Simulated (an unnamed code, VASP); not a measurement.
TlBr in VASP and in the unnamed code

POSCAR

```
TlBr
1.0
    3.9451847160      0.0000000000      0.0000000000
    0.0000000000      3.9451847160      0.0000000000
    0.0000000000      0.0000000000      3.9451847160
Tl Br
1 1
Direct
    0.0000000000      0.0000000000      0.0000000000
    0.5000000000      0.5000000000      0.5000000000
```

File INCAR.step1:

```
ALGO = Normal
EDIFF = 1E-5
ENCUT = 400
GGA = PE
GGA_COMPAT = False
ISIF = 2
ISMEAR = 0
LASPH = True
LREAL = False
LWAVE = True
NBANDS = 17
NELM = 120
PREC = Accurate
SIGMA = 0.01
```

File INCAR.step2:

```
ALGO = Normal
EDIFF = 1E-6
ENCUT = 400
GGA = PE
GGA_COMPAT = False
HFSCREEN = 0.2079
ISIF = 2
ISMEAR = 0
ISTART = 1
LASPH = True
LCHARG = True
LELF = True
LHFCALC = True
LREAL = False
LVHAR = True
LWAVE = False
NBANDS = 17
NELM = 120
PREC = Accurate
PRECFOCK = Normal
SIGMA = 0.01
```

File KPOINTS:

```
k-points
0
Gamma
  4 4 4
```

Input for the unnamed code:

```yaml
crystal:
  lattice:
    - [3.945184716, 0.0, 0.0]
    - [0.0, 3.945184716, 0.0]
    - [0.0, 0.0, 3.945184716]
  atoms:
    - { symbol: Tl, position: [0.0, 0.0, 0.0] }
    - { symbol: Br, position: [0.5, 0.5, 0.5] }
kpoints:
  mp_grid: { grid: [4, 4, 4] }
  band_path:
    path:
      - [0.0, 0.0, 0.0]
      - [0.0, 0.5, 0.0]
      - [0.5, 0.5, 0.0]
      - [0.5, 0.5, 0.5]
      - [0.0, 0.0, 0.5]
    npoints: 1
hamiltonian:
  xc: hse06
scf:
  occupations: { method: fixed }
  n_extra_bands: 4
output:
  forces: true
  stress: true
  eigenvalues: true
  write_density: true
  write_potential: true
  elf: true
  volumetric_format: npy
```

Alike in both runs: task single point; functional HSE06; k mesh 4 × 4 × 4; no spin polarisation.

|  | VASP | unnamed code |
| --- | --- | --- |
| version | VASP 6.6.1 | unnamed code |
| potentials or method | VASP PAW PBE potentials, release 64 (Tl_d, Br) | plane waves, PAW |
| plane-wave cutoff (eV) | 400 | 420 |
| occupations | gaussian, width 0.01 eV | fixed |
| valence electrons in the cell | 20 | 20 |

|  | VASP | unnamed code | unnamed code less VASP |
| --- | --- | --- | --- |
| gap on the k mesh at the Fermi level (eV) | 2.47 | 2.46 | -0.006 |
| pressure (GPa) | 1.6 | 1.7 | +0.10 |

The unnamed code's warnings: stress exchange threshold loose, stress scf threshold loose.

Neither program's run includes spin-orbit coupling.

Time and hardware:

- unnamed code: 11 s of wall time on 1 NVIDIA H100 GPU, with 2 threads of an AMD EPYC 7R13 (Zen 3).

Each time is that of a single run on a host shared with other jobs, which can slow it. A time includes anything else that the run computed. The unnamed code was a development build. These times show the scale of the cost.
